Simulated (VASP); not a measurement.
Input of a VASP 6.6.1 run:

File INCAR:

```
PREC     = Accurate       # precision mode
ENCUT    = 500            # plane-wave cutoff, eV
EDIFF    = 1E-6           # SCF threshold, eV
ISMEAR   = 0              # smearing method
SIGMA    = 0.1            # smearing width, eV
LREAL    = False          # projectors in reciprocal space
LASPH    = True           # aspherical terms in the spheres
NELM     = 120            # most SCF steps
ALGO     = Normal         # electronic algorithm
ISIF     = 2              # what is computed and relaxed
LWAVE    = False          # write WAVECAR
LCHARG   = False          # write CHGCAR
GGA      = PS             # functional
NBANDS   = 13             # bands
GGA_COMPAT= False
```

File KPOINTS:

```
Automatic mesh
0
Gamma
  18 18 18
```

Contents of POSCAR:

```
W
1.0
   -1.5772640235      1.5772640235      1.5772640235
    1.5772640235     -1.5772640235      1.5772640235
    1.5772640235      1.5772640235     -1.5772640235
W
1
Direct
    0.0000000000      0.0000000000      0.0000000000
```

Potentials or basis: VASP PAW PBE potentials, release 64 (W_sv).

The run is started by

```sh
$ cat potpaw_PBE.64/W_sv/POTCAR > POTCAR
$ mpirun -np 1 vasp_std > vasp.out
```

(1) What does it give for the pressure?

(2) Estimate the band gap on the k mesh.

Results:

(1) 0.6 GPa.

(2) zero (bands 7 and 8 overlap by 6.50 eV).

Caveat: the PAW data sets were made with another functional, which shifts forces and pressure a little; spin-orbit coupling is left out, which moves the levels of the heavy elements.

Cost: the PBEsol single point behind this took 27 s of wall time on one MPI rank of Intel Xeon 8481C. The host was shared with other jobs, which can slow a run.
